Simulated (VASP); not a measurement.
AlB2Sb3: single point with PBE

Crystal: AlB2Sb3.

```
CELL_PARAMETERS angstrom
0.00000 0.00000 -6.45374
0.00000 6.82792 0.00000
5.91950 -3.41396 0.00000
ATOMIC_POSITIONS crystal
Al 0.49954 0.83401 0.00000
Al 0.99954 0.16599 0.00000
B 0.49917 0.51868 0.34559
B 0.49917 0.17309 0.65441
B 0.99917 0.48132 0.65441
B 0.99917 0.82691 0.34559
Sb 0.35970 0.46969 0.62868
Sb 0.35970 0.84101 0.37132
Sb 0.40773 0.21517 0.00000
Sb 0.85970 0.53031 0.37132
Sb 0.85970 0.15899 0.62868
Sb 0.90773 0.78483 0.00000
```

```
Program                : VASP 6.6.1
Task                   : single point
Functional             : PBE
Potentials or basis    : VASP PAW PBE potentials, release 64 (Al, B, Sb)
Cutoff                 : 500 eV
k mesh                 : 2 × 2 × 2
Occupations            : gaussian, width 0.1 eV
Spin                   : no spin polarisation
Dipole correction      : no
Further INCAR settings : ALGO = Normal; EDIFF = 1e-06; NBANDS = 36
```

```yaml
Pressure: 0.1 GPa
Largest_force: 0.135 eV/Å
Band_gap_on_the_k_mesh: 0.59 eV (least direct gap 0.77 eV)
```

Forces in eV/Å, atoms in the order of the input:
```
Al   0.000  0.024 -0.019
Al   0.000 -0.024 -0.019
B   -0.046 -0.014 -0.026
B    0.046 -0.014 -0.026
B    0.046  0.014 -0.026
B   -0.046  0.014 -0.026
Sb   0.091  0.094  0.035
Sb  -0.091  0.094  0.035
Sb   0.000 -0.101  0.001
Sb  -0.091 -0.094  0.035
Sb   0.091 -0.094  0.035
Sb   0.000  0.101  0.001
```

Stress tensor (GPa, compression positive):
```
 0.02  0.00  0.00
 0.00  0.38  0.00
 0.00  0.00 -0.05
```

Levels at points of the mesh, in eV from the valence-band top:
| k point | band 22 | band 23 | band 24 | band 25 | band 26 | band 27 |
| --- | --- | --- | --- | --- | --- | --- |
| (0.00, 0.00, 0.00) | -0.25 | -0.08 | 0.00 | 0.77 | 1.20 | 1.29 |
| (0.50, 0.00, 0.00) | -0.96 | -0.92 | -0.92 | 1.39 | 1.39 | 1.47 |
| (0.00, 0.50, 0.00) | -1.65 | -1.39 | -1.18 | 0.64 | 2.06 | 2.18 |
| (0.50, 0.50, 0.00) | -2.05 | -1.70 | -1.70 | 0.94 | 0.94 | 1.87 |
| (0.00, 0.00, 0.50) | -1.61 | -1.38 | -1.06 | 0.59 | 1.93 | 2.13 |
| (0.50, 0.00, 0.50) | -1.99 | -1.95 | -1.95 | 1.00 | 1.00 | 1.80 |

Run time: 2.4 min on 1 thread of Intel Xeon 8481C, on a shared host, peak memory 0.35 GiB.

Caveat: the k points lie up to 0.53 Å⁻¹ apart; semilocal functionals underestimate gaps, and a narrow one can read as zero; spin-orbit coupling is left out, which moves the levels of the heavy elements. A k mesh can miss the band edges.
